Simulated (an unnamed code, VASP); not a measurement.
# K4TaNb3O12: VASP beside the unnamed code

```xyz
20
Lattice="-3.9863 0.0000 -3.9863 3.9863 -3.9862 -3.9863 -3.9863 -3.9862 3.9863" Properties=species:S:1:pos:R:3 pbc="T T T"
K    -1.9931   -5.9735   -1.9931
K    -1.9931   -1.9988   -1.9931
K    -1.9931   -1.9931    1.9931
K     1.9931   -1.9931   -1.9931
Nb   -3.9873   -3.9862    0.0010
Nb    0.0010   -3.9862   -3.9873
Nb    0.0000   -3.9862    0.0000
Ta    0.0000    0.0000    0.0000
O    -3.9863   -1.9931    0.0000
O     0.0000   -5.9789    0.0000
O     0.0000   -1.9931   -3.9863
O     0.0000   -1.9934    0.0000
O    -3.9863   -3.9862   -1.9924
O    -3.9863   -3.9862    1.9941
O     0.0000   -3.9862   -5.9804
O     0.0000   -3.9862   -1.9938
O    -5.9804   -3.9862    0.0000
O    -1.9924   -3.9862   -3.9863
O    -1.9938   -3.9862    0.0000
O     1.9941   -3.9862   -3.9863
```

Alike in both runs: functional PBEsol; k mesh 6 × 4 × 4; occupations gaussian, width 0.02 eV; no spin polarisation.

The unnamed code relaxed the structure, and its values are those at the end. VASP's run is a single point on that final structure, the one shown.

```csv
,VASP,unnamed code
version,VASP 6.6.1,unnamed code
potentials or method,"VASP PAW PBE potentials, release 64 (K_sv, Nb_sv, Ta_pv, O)","scalar-relativistic, plane waves, PAW"
plane-wave cutoff (eV),600,420
valence electrons in the cell,158,160
```

```csv
,VASP,unnamed code,unnamed code less VASP
gap on the k mesh at the Fermi level (eV),1.63,1.65,+0.023
least direct gap on the mesh (eV),1.67,1.69,+0.023
pressure (GPa),0.0,0.0,+0.01
rms of the force components (eV/Å),0.025,0.000,-0.0249
```

VASP's potentials were made for PBE, not for PBEsol. VASP's potentials hold 158 valence electrons a cell and the unnamed code's 160, so a difference there can come from the potentials and not from the codes.

Neither program's run includes spin-orbit coupling.

How long it took:

|  | VASP | unnamed code |
| --- | --- | --- |
| wall time | not given | 78 s |
| run on | 1 core | 4 threads |
| processor | Intel Xeon 8259CL | Intel Xeon 6975P-C (Granite Rapids) |
| launch command | `mpirun -np 1 vasp_std > vasp.out` | `dft run input.yaml --threads 4 --pin off --max-ram 10240MiB --backend cpu --events-out ev --progress --plain --runs-dir out` |

Each run was timed once on a shared host, so it is rough. The unnamed code's time covers its whole relaxation, of 8 steps. The unnamed code was a development build. These times show the scale of the cost.
